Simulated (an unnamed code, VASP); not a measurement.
## Two plane-wave programs on Ru

File INCAR:

```
SYSTEM = Ru
PREC = Accurate
ENCUT = 600
EDIFF = 1E-6
ISMEAR = -1
SIGMA = 0.1
LREAL = .FALSE.
LASPH = .TRUE.
NELM = 100
ALGO = Normal
ISIF = 3
LWAVE = .FALSE.
LCHARG = .FALSE.
GGA = CA
IBRION = 2
NSW = 80
EDIFFG = -0.01
```

The input KPOINTS:

```
Automatic mesh
0
G
  14 14 14
  0 0 0
```

File POSCAR:

```
Ru
1.0
    0.0000000000      1.8924348942      1.8924348942
    1.8924348942      0.0000000000      1.8924348942
    1.8924348942      1.8924348942      0.0000000000
Ru
1
Direct
    0.0000000000      0.0000000000      0.0000000000
```

Input for the unnamed code:

```yaml
crystal:
  lattice:
    - [0.0, 1.8924348942, 1.8924348942]
    - [1.8924348942, 0.0, 1.8924348942]
    - [1.8924348942, 1.8924348942, 0.0]
  atoms:
    - { symbol: Ru, position: [0.0, 0.0, 0.0] }
hamiltonian:
  xc: lda
  pseudopotentials:
    kind: paw
    paw:
      Ru: "pseudopotentials/Ru.paw"
basis:
  ecutwfc: 420
  fft_grid_basis: typed
kpoints:
  mp_grid: { grid: [14, 14, 14], shift: [0, 0, 0] }
magnetization:
  spin_polarized: false
scf:
  occupations: { method: fermi_dirac, width: 0.1 }
relax:
  max_steps: 60
  f_tol: 0.01
  cell: {}
```

Alike in both runs: task relaxation of cell and atoms; functional LDA; k mesh 14 × 14 × 14; occupations fermi-dirac, width 0.1 eV; no spin polarisation.

|  | VASP | unnamed code |
| --- | --- | --- |
| version | VASP 6.6.1 | unnamed code |
| potentials or method | VASP PAW LDA potentials, release 64 (Ru_pv), cutoff 600 eV | plane waves (420 eV) with PAW, scalar-relativistic |
| valence electrons in the cell | 14 | 16 |

VASP gave:

| Item | Value |
| --- | --- |
| relaxed volume (Å³/atom) | 13.19 |
| relaxed cell length with the largest relative difference (Å) | 2.652 |

Task: Estimate the unnamed code's values.

Result: Relaxed volume (Å³/atom): 13.16; relaxed cell length with the largest relative difference (Å): 2.650.

LDA's correlation is that of Perdew and Zunger in VASP and of Perdew and Wang (1992) in the unnamed code. VASP's potentials hold 14 valence electrons a cell and the unnamed code's 16, so a difference there can come from the potentials and not from the codes.

Cost of the runs:

|  | unnamed code | VASP |
| --- | --- | --- |
| wall time | 2.2 s | not given |
| run on | 2 threads | 1 core |
| processor | Arm Neoverse V2 | Intel Xeon 6975P-C (Granite Rapids) |
| launch command | not recorded | `mpirun -np 1 vasp_std > vasp.out` |

Each run was timed once on a host shared with other jobs, which can slow it. The unnamed code's time covers its whole relaxation, of 5 steps. The unnamed code was a development build. These times show the scale of the cost.
